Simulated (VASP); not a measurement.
# Mg3ZnSi4P8 (P1) in VASP: single point with HSE06

Aim: the single point of Mg3ZnSi4P8 with HSE06.

Program: VASP 6.6.1. These are calculated values, not measurements. Logs are shortened: lines on timing, memory, paths and dates and some standing lists are left out, and cuts for length are marked.

## Step 1: The cell of the first run

The typed cell holds 64 atoms: a = 11.222 Å, b = 11.221 Å, c = 10.280 Å, α = 90.00°, β = 90.00°, γ = 90.00°.

## Step 2: Single point, HSE06

POSCAR

```
Mg3ZnSi4P8
1.0
   11.2223610000     -0.0000660000     -0.0000140000
   -0.0000660000     11.2211910000     -0.0000140000
   -0.0000120000     -0.0000120000     10.2801590000
Zn Mg Si P
4 12 16 32
Direct
    0.0005720000      0.9996050000      0.0009980000
    0.5016080000      0.7503750000      0.2502590000
    0.2486060000      0.9997290000      0.7500710000
    0.2502760000      0.2499250000      0.5006220000
    0.9989320000      0.5013770000      0.9980310000
    0.4995180000      0.9999600000      0.0008210000
    0.5018730000      0.5011530000      0.9996180000
    0.0005750000      0.2502320000      0.2475490000
    0.9983590000      0.7486320000      0.2511610000
    0.4993780000      0.2502260000      0.2521110000
    0.2504150000      0.4980280000      0.7540300000
    0.7514140000      0.0014950000      0.7483780000
    0.7508130000      0.4991280000      0.7489590000
    0.2516080000      0.7481500000      0.4986890000
    0.7503380000      0.2505200000      0.5000400000
    0.7483800000      0.7500700000      0.5032770000
    0.0065640000      0.0031430000      0.4993880000
    0.0051150000      0.4969700000      0.5029500000
    0.4940600000      0.0007350000      0.4983320000
    0.4972570000      0.5002540000      0.4988210000
    0.2509510000      0.9987640000      0.2505950000
    0.2539480000      0.5000400000      0.2475390000
    0.7500940000      0.9984780000      0.2504290000
    0.7482950000      0.5041620000      0.2508730000
    0.2485260000      0.2437750000      0.9987380000
    0.2498760000      0.7557440000      0.0034250000
    0.7530130000      0.2474560000      0.9982950000
    0.7512710000      0.7551080000      0.9995490000
    0.0065310000      0.2443620000      0.7507490000
    0.0041000000      0.7561070000      0.7515060000
    0.4952340000      0.2469510000      0.7458530000
    0.4961210000      0.7542000000      0.7510360000
    0.1403830000      0.1163180000      0.1207110000
    0.1450230000      0.6253960000      0.1246120000
    0.6463580000      0.1255360000      0.1265830000
    0.6417810000      0.6343230000      0.1293000000
    0.1204150000      0.1246060000      0.6239810000
    0.1071570000      0.6252500000      0.6286170000
    0.6032260000      0.1238470000      0.6215230000
    0.5997620000      0.6247580000      0.6280290000
    0.3551000000      0.3714050000      0.1211600000
    0.3626840000      0.8707240000      0.1332090000
    0.8523450000      0.3781640000      0.1236090000
    0.8613710000      0.8803870000      0.1210980000
    0.3675970000      0.1117400000      0.3783030000
    0.3814090000      0.6103700000      0.3671100000
    0.8752930000      0.1047100000      0.3763730000
    0.8764070000      0.6023760000      0.3797530000
    0.1337360000      0.3905760000      0.3788880000
    0.1260090000      0.8934970000      0.3740930000
    0.6251990000      0.3968150000      0.3762860000
    0.6177270000      0.8903290000      0.3711490000
    0.1246090000      0.3527670000      0.8783100000
    0.1260780000      0.8693500000      0.8776520000
    0.6240100000      0.3501630000      0.8717920000
    0.6250800000      0.8576510000      0.8728620000
    0.3874210000      0.3706320000      0.6189040000
    0.3866350000      0.8806770000      0.6296760000
    0.8997530000      0.3705590000      0.6276380000
    0.8993190000      0.8786350000      0.6233550000
    0.3692870000      0.1370690000      0.8691840000
    0.3727900000      0.6488680000      0.8775350000
    0.8827710000      0.1374100000      0.8793680000
    0.8760630000      0.6495340000      0.8735300000
```

INCAR.step1

```
ALGO     = Normal         # electronic algorithm
EDIFF    = 1E-5           # SCF threshold, eV
ENCUT    = 520            # plane-wave cutoff, eV
GGA      = PE             # functional
ISIF     = 2              # what is computed and relaxed
ISMEAR   = -1             # smearing method
LASPH    = T              # aspherical terms in the spheres
LCHARG   = F              # write CHGCAR
LREAL    = Auto         
LUSENCCL = F            
LWAVE    = T              # write WAVECAR
NBANDS   = 186            # bands
NELM     = 80             # most SCF steps
PREC     = Accurate       # precision mode
SIGMA    = 0.05           # smearing width, eV
```

INCAR.step2

```
ALGO     = Normal         # electronic algorithm
EDIFF    = 1E-6           # SCF threshold, eV
ENCUT    = 520            # plane-wave cutoff, eV
GGA      = PE             # functional
HFSCREEN = 0.2079         # screening, 1/A
ISIF     = 2              # what is computed and relaxed
ISMEAR   = -1             # smearing method
ISTART   = 1            
LASPH    = T              # aspherical terms in the spheres
LCHARG   = F              # write CHGCAR
LHFCALC  = T              # exact exchange
LREAL    = Auto         
LUSENCCL = F            
LWAVE    = F              # write WAVECAR
NBANDS   = 186            # bands
NELM     = 80             # most SCF steps
PREC     = Accurate       # precision mode
PRECFOCK = Fast         
SIGMA    = 0.05           # smearing width, eV
```

KPOINTS

```
k-points
0
Gamma
  1 1 1
```

Potentials or basis: VASP PAW PBE potentials, release 64 (Zn, Mg, Si, P).

Launch:

```sh
$ cat potpaw_PBE.64/Zn/POTCAR potpaw_PBE.64/Mg/POTCAR potpaw_PBE.64/Si/POTCAR potpaw_PBE.64/P/POTCAR > POTCAR
$ cp INCAR.step1 INCAR
$ mpirun -np 1 vasp_gam > vasp.out
$ cp INCAR.step2 INCAR
$ mpirun -np 1 vasp_gam > vasp.out
```

OUTCAR:

```text
EDIFF = 1E-6
   ENCUT = 520
   GGA = PE
   HFSCREEN = 0.2079
   ISIF = 2
   ISMEAR = -1
   ISTART = 1
   LASPH = T
   LHFCALC = T
   LREAL = Auto
   NELM = 80
   PREC = Accurate
   PRECFOCK = Fast

 ion  position               nearest neighbor table
   1  0.001  1.000  0.001-  33 2.39  63 2.39  54 2.39  44 2.40
   2  0.502  0.750  0.250-  42 2.39  52 2.39  36 2.39  46 2.39
   3  0.249  1.000  0.750-  61 2.39  37 2.39  58 2.39  54 2.40
   4  0.250  0.250  0.501-  57 2.38  37 2.39  45 2.39  49 2.40
   5  0.999  0.501  0.998-  43 2.51  53 2.51  64 2.51  34 2.51
   6  0.500  1.000  0.001-  56 2.50  42 2.51  61 2.52  35 2.52
[... 56 lines left out ...]
  63  0.883  0.137  0.879-  29 2.26  27 2.27   1 2.39  12 2.51
  64  0.876  0.650  0.874-  28 2.25  30 2.25   5 2.51  13 2.54

  LATTYP: Found a simple orthorhombic cell.
 ALAT       =    10.2801590000
 B/A-ratio  =     1.0915386620
 C/A-ratio  =     1.0916524735

  Lattice vectors:

 A1 = (  -0.0000120000,  -0.0000120000,  10.2801590000)
 A2 = (   0.0000660000, -11.2211910000,   0.0000140000)
 A3 = (  11.2223610000,  -0.0000660000,  -0.0000140000)

Analysis of symmetry for initial positions (statically):
=====================================================================
 Subroutine PRICEL returns:
 Original cell was already a primitive cell.

 Routine SETGRP: Setting up the symmetry group for a
 simple orthorhombic supercell.

 Subroutine GETGRP returns: Found  1 space group operations
 (whereof  1 operations were pure point group operations)
 out of a pool of  8 trial point group operations.

The static configuration has the point symmetry C_1 .

Analysis of symmetry for dynamics (positions and initial velocities):
=====================================================================
 Subroutine PRICEL returns:
 Original cell was already a primitive cell.

 Routine SETGRP: Setting up the symmetry group for a
 simple orthorhombic supercell.

 Subroutine GETGRP returns: Found  1 space group operations
 (whereof  1 operations were pure point group operations)
 out of a pool of  8 trial point group operations.

The dynamic configuration has the point symmetry C_1 .

 Subroutine INISYM returns: Found  1 space group operations
 (whereof  1 operations are pure point group operations),
 and found     1 'primitive' translations

----------------------------------------------------------------------------------------

                                     Primitive cell

  volume of cell :    1294.5625

  direct lattice vectors                    reciprocal lattice vectors
    11.222361000 -0.000066000 -0.000014000     0.089107809  0.000000524  0.000000104
    -0.000066000 11.221191000 -0.000014000     0.000000524  0.089117100  0.000000104
    -0.000012000 -0.000012000 10.280159000     0.000000121  0.000000121  0.097274760

  length of vectors
    11.222361000 11.221191000 10.280159000     0.089107809  0.089117100  0.097274760

  position of ions in fractional coordinates (direct lattice)
     0.000572000  0.999605000  0.000998000
     0.501608000  0.750375000  0.250259000
     0.248606000  0.999729000  0.750071000
     0.250276000  0.249925000  0.500622000
     0.998932000  0.501377000  0.998031000
     0.499518000  0.999960000  0.000821000
[... 56 lines left out ...]
     0.882771000  0.137410000  0.879368000
     0.876063000  0.649534000  0.873530000

  ion indices of the primitive-cell ions
   primitive index   ion index
                 1           1
                 2           2
                 3           3
                 4           4
                 5           5
                 6           6
[... 56 lines left out ...]
                63          63
                64          64

----------------------------------------------------------------------------------------

 KPOINTS: k-points

Automatic generation of k-mesh.
 Grid dimensions read from file:
 generate k-points for:    1    1    1

 Generating k-lattice:

  Cartesian coordinates                     Fractional coordinates (reciprocal lattice)
     0.089107809  0.000000524  0.000000104     1.000000000 -0.000000000  0.000000000
     0.000000524  0.089117100  0.000000104     0.000000000  1.000000000  0.000000000
     0.000000121  0.000000121  0.097274760    -0.000000000  0.000000000  1.000000000

  Length of vectors
     0.089107809  0.089117100  0.097274760

  Shift w.r.t. Gamma in fractional coordinates (k-lattice)
     0.000000000  0.000000000  0.000000000

 Subroutine IBZKPT returns following result:
 ===========================================

 Found      1 irreducible k-points:

 Following reciprocal coordinates:
            Coordinates               Weight
  0.000000  0.000000  0.000000      1.000000
   k-points           NKPTS =      1   k-points in BZ     NKDIM =      1   number of bands    NBANDS=    186
   number of dos      NEDOS =    301   number of ions     NIONS =     64
   total plane-waves  NPLWV = 564480
   dimension x,y,z NGX =    84 NGY =   84 NGZ =   80
   dimension x,y,z NGXF=   168 NGYF=  168 NGZF=  160
   ions per type =               4  12  16  32
   NGX,Y,Z   is equivalent  to a cutoff of  12.44, 12.44, 12.94 a.u.
   NGXF,Y,Z  is equivalent  to a cutoff of  24.89, 24.89, 25.87 a.u.
 SYSTEM =  unknown system
   PREC   = accura    normal or accurate (medium, high low for compatibility)
   ISTART =      1    job   : 0-new  1-cont  2-samecut
   ICHARG =      0    charge: 1-file 2-atom 10-const
   ISPIN  =      1    spin polarized calculation?
   LNONCOLLINEAR =      F non collinear calculations
   LSORBIT =      F    spin-orbit coupling
   LASPH  =      T    aspherical Exc in radial PAW
   ENCUT  =  520.0 eV  38.22 Ry    6.18 a.u.  20.87 20.86 19.11*2*pi/ulx,y,z
   NELM   =     80;   NELMIN=  2; NELMDL=  0     # of ELM steps
   EDIFF  = 0.1E-05   stopping-criterion for ELM
   LREAL  =      T    real-space projection
   EDIFFG = 0.1E-04   stopping-criterion for IOM
   NSW    =      0    number of steps for IOM
   IBRION =     -1    ionic relax: 0-MD 1-quasi-New 2-CG
   NFREE  =      0    steps in history (QN), initial steepest desc. (CG)
   ISIF   =      2    stress and relaxation
   ISYM   =      3    0-nonsym 1-usesym 2-fastsym
   POTIM  = 0.5000    time-step for ionic-motion
   TEBEG  =    0.0;   TEEND  =   0.0 temperature during run
   PSTRESS=    0.0 pullay stress
   NELECT =     296.0000    total number of electrons
   NUPDOWN=      -1.0000    fix difference up-down
   EMIN   =  10.00;   EMAX   =-10.00  energy-range for DOS
   EFERMI =   0.00;   METHOD = LEGACY
   ISMEAR =    -1;   SIGMA  =   0.05  broadening in eV -4-tet -1-fermi 0-gaus
   EFERMI_NEDOS =   21; number of points for ismear=-14 and -15
   IALGO  =     38    algorithm
   IMIX   =      1    mixing-type and parameters
     AMIX     =   0.40;   BMIX     =  1.00
     AMIX_MAG =   1.60;   BMIX_MAG =  1.00
  volume/ion in A,a.u.               =      20.23       136.50
  Fermi-wavevector in a.u.,A,eV,Ry     =   1.001070  1.891748 13.634955  1.002141
  Thomas-Fermi vector in A             =   2.133468
   LORBIT       =      0    0 simple, 1 ext, 2 COOP (PROOUT), +10 PAW based schemes
   GGA     = PE    functional components
   LHFCALC =     T    Hartree Fock is set to
   PRECFOCK=fast      Normal, Fast or Accurate (Low or Medium for compatibility)
   ENCUT4O =  -1.0   cutoff for four orbital integrals eV
   NKREDX  =     1    reduce k-point grid by
   NKREDY  =     1    reduce k-point grid by
   NKREDZ  =     1    reduce k-point grid by
   AEXX    =    0.2500 exact exchange contribution
   HFSCREEN=    0.2079 screening length (either q_TF or 0.3 A-1)
   HFSCREENC=   0.2079 screening length for correlation (either q_TF or 0.3 A-1)
   ENCUTFOCK=  -1.0 apply spherical cutoff to Coloumb kernel
   IVDW    =     0    specifies the selected vdW correction
   LEPSILON=     F    determine dielectric tensor
   LRPA    =     F    only Hartree local field effects (RPA)
 non-spin polarized calculation
  energy-cutoff  :      520.00
  volume of cell :     1294.56
 maximum number of plane-waves:     17430
 NGX is ok and might be reduce to    84
  NGX = 48; NGY = 48; NGZ = 40

 number of electron     296.0000025 magnetization

 Free energy of the ion-electron system (eV)
  ---------------------------------------------------
  ext. energy  EPLUGINS =         0.00000000
  ---------------------------------------------------
  free energy    TOTEN  =      -357.17154684 eV

  energy without entropy =     -357.17154683  energy(sigma->0) =     -357.17154683

 E-fermi :   4.6637     XC(G=0):  -7.7075

 val. band max:        3.6733869377   @ k =   0.0000   0.0000   0.0000
 cond. band min:       5.6535022614   @ k =   0.0000   0.0000   0.0000
 fundamental gap:      1.9801153237
 Fermi energy:         4.6636528420

 k-point     1 :       0.0000    0.0000    0.0000
  band No.  band energies     occupation
      1     -10.1393      2.00000
      2      -9.4753      2.00000
      3      -9.4481      2.00000
      4      -9.4464      2.00000
      5      -9.4168      2.00000
      6      -9.0641      2.00000
[... 152 lines left out ...]
    159       6.7813      0.00000
    160       6.8065      0.00000
 [bands above 160 left out]

------------------------ aborting loop because EDIFF is reached ----------------------------------------

  FORCE on cell =-STRESS in cart. coord.  units (eV):
  Direction    XX          YY          ZZ          XY          YZ          ZX
  --------------------------------------------------------------------------------------
  -------------------------------------------------------------------------------------
  Total        3.5229222      3.5923671      3.8084796     -0.0125026      0.3528062      0.3566859
  in kB        4.3600413      4.4459878      4.7134531     -0.0154734      0.4366402      0.4414419
  external PRESSURE =       4.5064941 kB  Pullay stress =       0.0000000 kB

 VOLUME and BASIS-vectors are now :
 -----------------------------------------------------------------------------
  energy-cutoff  :      520.00
  volume of cell :     1294.56
      direct lattice vectors                 reciprocal lattice vectors
    11.222361000 -0.000066000 -0.000014000     0.089107809  0.000000524  0.000000104
    -0.000066000 11.221191000 -0.000014000     0.000000524  0.089117100  0.000000104
    -0.000012000 -0.000012000 10.280159000     0.000000121  0.000000121  0.097274760

 POSITION                                       TOTAL-FORCE (eV/Angst)
 -----------------------------------------------------------------------------------
      0.00635     11.21676      0.01025         0.008590     -0.023687      0.002201
      5.62917      8.42007      2.57268        -0.008162      0.001611     -0.008912
      2.78987     11.21812      7.71083         0.006472      0.003536      0.003182
      2.80867      2.80443      5.14647        -0.027765     -0.008779     -0.035529
     11.21033      5.62597     10.25990         0.032509      0.022945      0.009069
      5.60571     11.22071      0.00842         0.009833      0.026005      0.002763
[... 56 lines left out ...]
      9.90676      1.54184      9.04003        -0.116582      0.310764     -0.107082
      9.83144      7.28848      8.98001         0.003545      0.141633     -0.035147
 -----------------------------------------------------------------------------------
    total drift:                               -0.000826      0.004612     -0.001171

  FREE ENERGIE OF THE ION-ELECTRON SYSTEM (eV)
  ---------------------------------------------------
  free  energy   TOTEN  =      -357.1715468364 eV

  energy  without entropy=     -357.1715468258  energy(sigma->0) =     -357.17154683
```

Run time: 7.3 min. Hardware: 1 × NVIDIA H100 80GB with 1 thread of AMD EPYC 7R13 (Zen 3), shared host; peak memory 1.8 GiB.

What came out:

| Property | Result |
| --- | --- |
| Free energy | -357.1715 eV |
| Pressure | 0.5 GPa |
| Largest force | 0.433 eV/Å |
| Band gap on the k mesh | 1.98 eV |

Forces in eV/Å, atoms in the order of the input:
```
Zn   0.009 -0.024  0.002
Zn  -0.008  0.002 -0.009
Zn   0.006  0.004  0.003
Zn  -0.028 -0.009 -0.036
Mg   0.033  0.023  0.009
Mg   0.010  0.026  0.003
Mg   0.008  0.021  0.009
Mg   0.050  0.019  0.030
Mg   0.037  0.041  0.009
Mg   0.033  0.016 -0.007
Mg   0.034  0.028  0.003
Mg   0.012  0.014 -0.006
Mg   0.027  0.016  0.009
Mg   0.002  0.043  0.007
Mg   0.022  0.013  0.014
Mg   0.008  0.046 -0.007
Si  -0.051 -0.082  0.000
Si  -0.044 -0.035 -0.006
Si  -0.014 -0.013  0.018
Si  -0.050 -0.017  0.001
Si  -0.044 -0.031  0.005
Si  -0.066 -0.042  0.025
Si  -0.001 -0.039  0.020
Si  -0.037 -0.071  0.001
Si  -0.061 -0.017  0.006
Si  -0.010 -0.026 -0.019
Si  -0.096 -0.030  0.015
Si  -0.036 -0.035  0.009
Si  -0.009 -0.013  0.022
Si  -0.048 -0.021  0.004
Si  -0.015 -0.087  0.032
Si  -0.033 -0.059  0.000
P    0.316  0.140  0.105
P    0.138  0.003 -0.016
P    0.155 -0.005 -0.039
P    0.333 -0.125 -0.124
P   -0.431  0.044  0.003
P   -0.139  0.015  0.001
P   -0.154  0.046  0.009
P   -0.166  0.028  0.028
P   -0.138  0.032  0.003
P   -0.303  0.136 -0.084
P   -0.146  0.054  0.009
P   -0.313 -0.089  0.100
P    0.151 -0.287 -0.099
P   -0.066 -0.307  0.104
P    0.002 -0.159  0.021
P    0.030 -0.150 -0.011
P   -0.117  0.328 -0.138
P   -0.005  0.140 -0.011
P   -0.008  0.151 -0.030
P    0.127  0.307  0.118
P    0.025 -0.148  0.007
P    0.018 -0.430  0.012
P    0.064 -0.164  0.026
P    0.041 -0.150  0.000
P    0.315  0.137  0.110
P    0.314 -0.118 -0.108
P    0.138  0.011 -0.028
P    0.156  0.002 -0.050
P    0.128  0.310  0.102
P    0.010  0.139 -0.043
P   -0.117  0.311 -0.107
P    0.004  0.142 -0.035
```

Levels at points of the mesh, in eV from the valence-band top:
| k point | band 145 | band 146 | band 147 | band 148 | band 149 | band 150 | band 151 | band 152 |
| --- | --- | --- | --- | --- | --- | --- | --- | --- |
| (0.00, 0.00, 0.00) | -0.34 | -0.26 | -0.25 | 0.00 | 1.98 | 2.53 | 2.53 | 2.69 |

Caveat: the k points lie up to 0.61 Å⁻¹ apart; the PAW data sets were made with another functional, which shifts forces and pressure a little; an odd mesh through Γ misses points on the zone boundary, where band edges can lie.
